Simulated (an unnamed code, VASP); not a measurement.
**Two plane-wave programs on Ca**

INCAR

```
PREC = Accurate ; ENCUT = 520
EDIFF = 1E-6 ; ISMEAR = -1
SIGMA = 0.1 ; LREAL = False
LASPH = True ; NELM = 60
ALGO = Normal ; ISIF = 2
LWAVE = False ; LCHARG = True
GGA = PE ; LELF = True
LVHAR = True ; NBANDS = 17
```

File KPOINTS:

```
regular mesh
0
Gamma
  11 11 6
```

The input POSCAR:

```
Ca
1.0
    3.7989671737      0.0000000000      0.0000000000
   -1.8994835868      3.2900020805      0.0000000000
    0.0000000000      0.0000000000      6.2454442351
Ca
2
Direct
    0.3333333333      0.6666666667      0.2500000000
    0.6666666667      0.3333333333      0.7500000000
```

Input for the unnamed code:

```yaml
crystal:
  lattice:
    - [3.7989671737, 0.0, 0.0]
    - [-1.8994835868, 3.2900020805, 0.0]
    - [0.0, 0.0, 6.2454442351]
  atoms:
    - { symbol: Ca, position: [0.3333333333, 0.6666666667, 0.25] }
    - { symbol: Ca, position: [0.6666666667, 0.3333333333, 0.75] }
hamiltonian:
  xc: pbe
  pseudopotentials:
    kind: paw
    paw:
      Ca: "pseudopotentials/Ca.paw"
basis:
  ecutwfc: 420
  fft_grid_basis: typed
kpoints:
  mp_grid: { grid: [11, 11, 6], shift: [0, 0, 0] }
magnetization:
  spin_polarized: false
scf:
  occupations: { method: fermi_dirac, width: 0.1 }
  lower_state_search: "off"
output:
  stress: true
  write_density: true
  write_potential: true
  elf: true
  volumetric_format: npy
```

Alike in both runs: task single point; functional PBE; k mesh 11 × 11 × 6; occupations fermi-dirac, width 0.1 eV; no spin polarisation.

|  | VASP | unnamed code |
| --- | --- | --- |
| version | VASP 6.6.1 | unnamed code |
| potentials or method | VASP PAW PBE potentials, release 64 (Ca_sv) | plane waves (420 eV) with PAW, scalar-relativistic |
| plane-wave cutoff (eV) | 520 | 420 |
| valence electrons in the cell | 20 | 20 |

```tsv
	VASP	unnamed code	unnamed code less VASP
pressure (GPa)	1.7	1.7	-0.02
traceless stress, the component that is largest in VASP (GPa)	0.05	0.05	-0.001
```

Time and hardware:

- unnamed code: 4.7 s of wall time on 1 thread of an Intel Xeon Platinum 8259CL (Skylake/Cascade Lake), started by `dft run input.yaml --threads 1 --pin off --max-ram 3584MiB --backend cpu --events-out ev --progress --plain --runs-dir out`.

Each run was timed once on a host shared with other jobs, which can slow it. A run may also have computed things that aren't shown. The unnamed code was a development build.
